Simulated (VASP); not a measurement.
# AlN in VASP: notebook

The runs below take AlN through single point, with PBE.

Everything below comes from runs of VASP 6.6.1. Logs are shortened: lines on timing, memory, paths and dates and some standing lists are left out, and cuts for length are marked.

### Step 1. The cell of the first run

The cell holds a slab with vacuum, 2 atoms: a = 3.132 Å, b = 3.132 Å, c = 28.000 Å, α = 90.00°, β = 90.00°, γ = 120.00°.

### Step 2. Single point, PBE

Contents of INCAR:

```
PREC     = Accurate       # precision mode
ENCUT    = 520            # plane-wave cutoff, eV
EDIFF    = 1E-6           # SCF threshold, eV
ISMEAR   = 0              # smearing method
SIGMA    = 0.02           # smearing width, eV
LREAL    = F              # projectors in reciprocal space
LASPH    = T              # aspherical terms in the spheres
NELM     = 120            # most SCF steps
ALGO     = Normal         # electronic algorithm
ISIF     = 2              # what is computed and relaxed
LWAVE    = F              # write WAVECAR
LCHARG   = T              # write CHGCAR
LDIPOL   = T            
IDIPOL   = 3            
DIPOL    = 0.5 0.5 0.500
GGA      = PE             # functional
LELF     = T              # ELF
LVHAR    = T            
LVACPOTAV= T            
NBANDS   = 11             # bands
GGA_COMPAT= F            
NELMDL   = -8
```

Contents of KPOINTS:

```
Automatic mesh
0
Gamma
  9 9 1
```

Contents of POSCAR:

```
AlN
1.0
    3.1320000000      0.0000000000      0.0000000000
   -1.5660000000      2.7123915646      0.0000000000
    0.0000000000      0.0000000000     28.0000000000
Al N
1 1
Direct
    0.3333333333      0.6666666667      0.5153035714
    0.6666666667      0.3333333333      0.4846964286
```

Potentials or basis: VASP PAW PBE potentials, release 64 (Al, N).

Started as:

```
$ cat potpaw_PBE.64/Al/POTCAR potpaw_PBE.64/N/POTCAR > POTCAR
$ mpirun -np 1 vasp_std > vasp.out
```

OUTCAR:

```text
PREC = Accurate
   ENCUT = 520
   EDIFF = 1E-6
   ISMEAR = 0
   LREAL = F
   LASPH = T
   NELM = 120
   ISIF = 2
   GGA = PE
   NELMDL = -8

 ion  position               nearest neighbor table
   1  0.333  0.667  0.515-   2 2.00   2 2.00   2 2.00
   2  0.667  0.333  0.485-   1 2.00   1 2.00   1 2.00

  LATTYP: Found a hexagonal cell.
 ALAT       =     3.1320000000
 C/A-ratio  =     8.9399744572

  Lattice vectors:

 A1 = (   3.1320000000,   0.0000000000,   0.0000000000)
 A2 = (  -1.5660000000,   2.7123915646,   0.0000000000)
 A3 = (   0.0000000000,   0.0000000000,  28.0000000000)

Analysis of symmetry for initial positions (statically):
=====================================================================
 Subroutine PRICEL returns:
 Original cell was already a primitive cell.

 Routine SETGRP: Setting up the symmetry group for a
 hexagonal supercell.

 Subroutine GETGRP returns: Found  6 space group operations
 (whereof  6 operations were pure point group operations)
 out of a pool of 24 trial point group operations.

The static configuration has the point symmetry C_3v.

Analysis of symmetry for dynamics (positions and initial velocities):
=====================================================================
 Subroutine PRICEL returns:
 Original cell was already a primitive cell.

 Routine SETGRP: Setting up the symmetry group for a
 hexagonal supercell.

 Subroutine GETGRP returns: Found  6 space group operations
 (whereof  6 operations were pure point group operations)
 out of a pool of 24 trial point group operations.

The dynamic configuration has the point symmetry C_3v.

 Subroutine INISYM returns: Found  6 space group operations
 (whereof  6 operations are pure point group operations),
 and found     1 'primitive' translations

----------------------------------------------------------------------------------------

                                     Primitive cell

  volume of cell :     237.8659

  direct lattice vectors                    reciprocal lattice vectors
     3.132000000  0.000000000  0.000000000     0.319284802  0.184339166  0.000000000
    -1.566000000  2.712391565  0.000000000     0.000000000  0.368678333  0.000000000
     0.000000000  0.000000000 28.000000000     0.000000000  0.000000000  0.035714286

  length of vectors
     3.132000000  3.132000000 28.000000000     0.368678333  0.368678333  0.035714286

  position of ions in fractional coordinates (direct lattice)
     0.333333333  0.666666667  0.515303571
     0.666666667  0.333333333  0.484696429

  ion indices of the primitive-cell ions
   primitive index   ion index
                 1           1
                 2           2

----------------------------------------------------------------------------------------

 KPOINTS: Automatic mesh

Automatic generation of k-mesh.
 Grid dimensions read from file:
 generate k-points for:    9    9    1

 Generating k-lattice:

  Cartesian coordinates                     Fractional coordinates (reciprocal lattice)
     0.035476089  0.020482130  0.000000000     0.111111111  0.000000000  0.000000000
     0.000000000  0.040964259  0.000000000     0.000000000  0.111111111  0.000000000
     0.000000000  0.000000000  0.035714286     0.000000000  0.000000000  1.000000000

  Length of vectors
     0.040964259  0.040964259  0.035714286

  Shift w.r.t. Gamma in fractional coordinates (k-lattice)
     0.000000000  0.000000000  0.000000000

 Subroutine IBZKPT returns following result:
 ===========================================

 Found     12 irreducible k-points:

 Following reciprocal coordinates:
            Coordinates               Weight
  0.000000  0.000000  0.000000      1.000000
  0.111111  0.000000  0.000000      6.000000
  0.222222 -0.000000  0.000000      6.000000
  0.333333  0.000000  0.000000      6.000000
  0.444444 -0.000000  0.000000      6.000000
  0.111111  0.111111  0.000000      6.000000
  0.222222  0.111111  0.000000     12.000000
  0.333333  0.111111  0.000000     12.000000
  0.444444  0.111111  0.000000      6.000000
  0.222222  0.222222  0.000000      6.000000
  0.333333  0.222222  0.000000     12.000000
  0.333333  0.333333  0.000000      2.000000
   k-points           NKPTS =     12   k-points in BZ     NKDIM =     12   number of bands    NBANDS=     11
   number of dos      NEDOS =    301   number of ions     NIONS =      2
   total plane-waves  NPLWV = 120960
   dimension x,y,z NGX =    24 NGY =   24 NGZ =  210
   dimension x,y,z NGXF=    48 NGYF=   48 NGZF=  420
   ions per type =               1   1
   NGX,Y,Z   is equivalent  to a cutoff of  12.74, 12.74, 12.47 a.u.
   NGXF,Y,Z  is equivalent  to a cutoff of  25.48, 25.48, 24.94 a.u.
 SYSTEM =  unknown system
   PREC   = accura    normal or accurate (medium, high low for compatibility)
   ISTART =      0    job   : 0-new  1-cont  2-samecut
   ICHARG =      2    charge: 1-file 2-atom 10-const
   ISPIN  =      1    spin polarized calculation?
   LNONCOLLINEAR =      F non collinear calculations
   LSORBIT =      F    spin-orbit coupling
   LASPH  =      T    aspherical Exc in radial PAW
   ENCUT  =  520.0 eV  38.22 Ry    6.18 a.u.   5.82  5.82 52.06*2*pi/ulx,y,z
   NELM   =    120;   NELMIN=  2; NELMDL= -8     # of ELM steps
   EDIFF  = 0.1E-05   stopping-criterion for ELM
   LREAL  =      F    real-space projection
   EDIFFG = 0.1E-04   stopping-criterion for IOM
   NSW    =      0    number of steps for IOM
   IBRION =     -1    ionic relax: 0-MD 1-quasi-New 2-CG
   NFREE  =      0    steps in history (QN), initial steepest desc. (CG)
   ISIF   =      2    stress and relaxation
   ISYM   =      2    0-nonsym 1-usesym 2-fastsym
   POTIM  = 0.5000    time-step for ionic-motion
   TEBEG  =    0.0;   TEEND  =   0.0 temperature during run
   PSTRESS=    0.0 pullay stress
   NELECT =       8.0000    total number of electrons
   NUPDOWN=      -1.0000    fix difference up-down
   EMIN   =  10.00;   EMAX   =-10.00  energy-range for DOS
   EFERMI =   0.00;   METHOD = LEGACY
   ISMEAR =     0;   SIGMA  =   0.02  broadening in eV -4-tet -1-fermi 0-gaus
   EFERMI_NEDOS =   21; number of points for ismear=-14 and -15
   IALGO  =     38    algorithm
   IMIX   =      4    mixing-type and parameters
     AMIX     =   0.40;   BMIX     =  1.00
     AMIX_MAG =   1.60;   BMIX_MAG =  1.00
  volume/ion in A,a.u.               =     118.93       802.60
  Fermi-wavevector in a.u.,A,eV,Ry     =   0.528438  0.998603  3.799383  0.279247
  Thomas-Fermi vector in A             =   1.550069
   LORBIT       =      0    0 simple, 1 ext, 2 COOP (PROOUT), +10 PAW based schemes
   GGA     = PE    functional components
   LHFCALC =     F    Hartree Fock is set to
   AEXX    =    0.0000 exact exchange contribution
   IVDW    =     0    specifies the selected vdW correction
   LEPSILON=     F    determine dielectric tensor
   LRPA    =     F    only Hartree local field effects (RPA)
 non-spin polarized calculation
 Gauss-broadening in eV      SIGMA  =   0.02
  energy-cutoff  :      520.00
  volume of cell :      237.87
 maximum number of plane-waves:      6444
 NGX is ok and might be reduce to    24
   NGX = 11   NGY = 11   NGZ =105

 number of electron       7.9999999 magnetization

 dipolmoment           0.000000      0.000000     -0.194707 electrons x Angstroem

 Free energy of the ion-electron system (eV)
  ---------------------------------------------------
  ext. energy  EPLUGINS =         0.00000000
  ---------------------------------------------------
  free energy    TOTEN  =       -11.65385909 eV

  energy without entropy =      -11.65385909  energy(sigma->0) =      -11.65385909

 E-fermi :  -3.8434     XC(G=0):  -1.6318

 val. band max:       -3.9907799612   @ k =   0.0000   0.0000   0.0000
 cond. band min:      -3.7561754515   @ k =   0.0000   0.0000   0.0000
 fundamental gap:      0.2346045097
 Fermi energy:        -3.8433937364

 k-point     1 :       0.0000    0.0000    0.0000
  band No.  band energies     occupation
      1     -17.6304      2.00000
      2      -8.2525      2.00000
      3      -3.9908      2.00000
      4      -3.9908      2.00000
      5      -3.7562      0.00000
      6      -1.1231      0.00000
      7      -0.5713      0.00000
      8       0.3773      0.00000
      9       1.5418      0.00000
     10       2.5746      0.00000
     11       3.0569      0.00000

 k-point     2 :       0.1111    0.0000    0.0000
  band No.  band energies     occupation
      1     -17.5046      2.00000
      2      -8.0889      2.00000
      3      -4.6714      2.00000
      4      -4.1080      2.00000
      5      -3.5370      0.00000
      6      -0.8618      0.00000
      7      -0.3111      0.00000
      8       0.6519      0.00000
      9       1.8561      0.00000
     10       2.8887      0.00000
     11       3.3023      0.00000

 k-point     3 :       0.2222   -0.0000    0.0000
  band No.  band energies     occupation
      1     -17.1602      2.00000
      2      -7.7051      2.00000
      3      -5.8164      2.00000
      4      -4.3851      2.00000
      5      -3.1692      0.00000
      6      -0.1300      0.00000
      7       0.4350      0.00000
      8       1.4032      0.00000
      9       2.6189      0.00000
     10       3.0706      0.00000
     11       3.9010      0.00000
[... 99 lines left out ...]
 k-point    11 :       0.3333    0.2222    0.0000
  band No.  band energies     occupation
      1     -16.2296      2.00000
      2      -7.9906      2.00000
      3      -6.3453      2.00000
      4      -5.1988      2.00000
      5      -2.0790      0.00000
      6       0.0424      0.00000
      7       2.2433      0.00000
      8       3.5738      0.00000
      9       4.1682      0.00000
     10       5.0650      0.00000
     11       5.5748      0.00000

 k-point    12 :       0.3333    0.3333    0.0000
  band No.  band energies     occupation
      1     -16.1366      2.00000
      2      -7.5583      2.00000
      3      -7.1690      2.00000
      4      -4.9999      2.00000
      5      -1.6816      0.00000
      6      -0.2821      0.00000
      7       1.6570      0.00000
      8       5.2304      0.00000
      9       5.3193      0.00000
     10       5.6508      0.00000
     11       6.0943      0.00000

------------------------ aborting loop because EDIFF is reached ----------------------------------------

  FORCE on cell =-STRESS in cart. coord.  units (eV):
  Direction    XX          YY          ZZ          XY          YZ          ZX
  --------------------------------------------------------------------------------------
  -------------------------------------------------------------------------------------
  Total       -1.8571402     -1.8571402     -4.5652223      0.0000000      0.0000000      0.0000000
  in kB      -12.5090148    -12.5090148    -30.7496615      0.0000000      0.0000000      0.0000000
  external PRESSURE =     -18.5892304 kB  Pullay stress =       0.0000000 kB

 VOLUME and BASIS-vectors are now :
 -----------------------------------------------------------------------------
  energy-cutoff  :      520.00
  volume of cell :      237.87
      direct lattice vectors                 reciprocal lattice vectors
     3.132000000  0.000000000  0.000000000     0.319284802  0.184339166  0.000000000
    -1.566000000  2.712391565  0.000000000     0.000000000  0.368678333  0.000000000
     0.000000000  0.000000000 28.000000000     0.000000000  0.000000000  0.035714286

 POSITION                                       TOTAL-FORCE (eV/Angst)
 -----------------------------------------------------------------------------------
     -0.00000      1.80826     14.42850        -0.000000      0.000000     -5.330285
      1.56600      0.90413     13.57150         0.000000     -0.000000      5.330285
 -----------------------------------------------------------------------------------
    total drift:                               -0.000000      0.000000      0.000098

  FREE ENERGIE OF THE ION-ELECTRON SYSTEM (eV)
  ---------------------------------------------------
  free  energy   TOTEN  =       -11.6538590906 eV

  energy  without entropy=      -11.6538590906  energy(sigma->0) =      -11.65385909

 vacuum level on the upper side and lower side of the slab        -1.009         3.139
```

Wall time 56 s (1 thread of Intel Xeon 8481C, shared host); peak memory 0.34 GiB.

Results:

```yaml
Free_energy: -11.6539 eV
Largest_force: 5.330 eV/Å
Band_gap_on_the_k_mesh: 0.23 eV
```

Forces in eV/Å, atoms in the order of the input:
```
Al   0.000  0.000 -5.330
N    0.000  0.000  5.330
```

Caveat: semilocal functionals underestimate gaps, and a narrow one can read as zero.

(Continued in part 2 of 2.)

The gap in the log of VASP goes by the Fermi energy; the results here count the filled bands.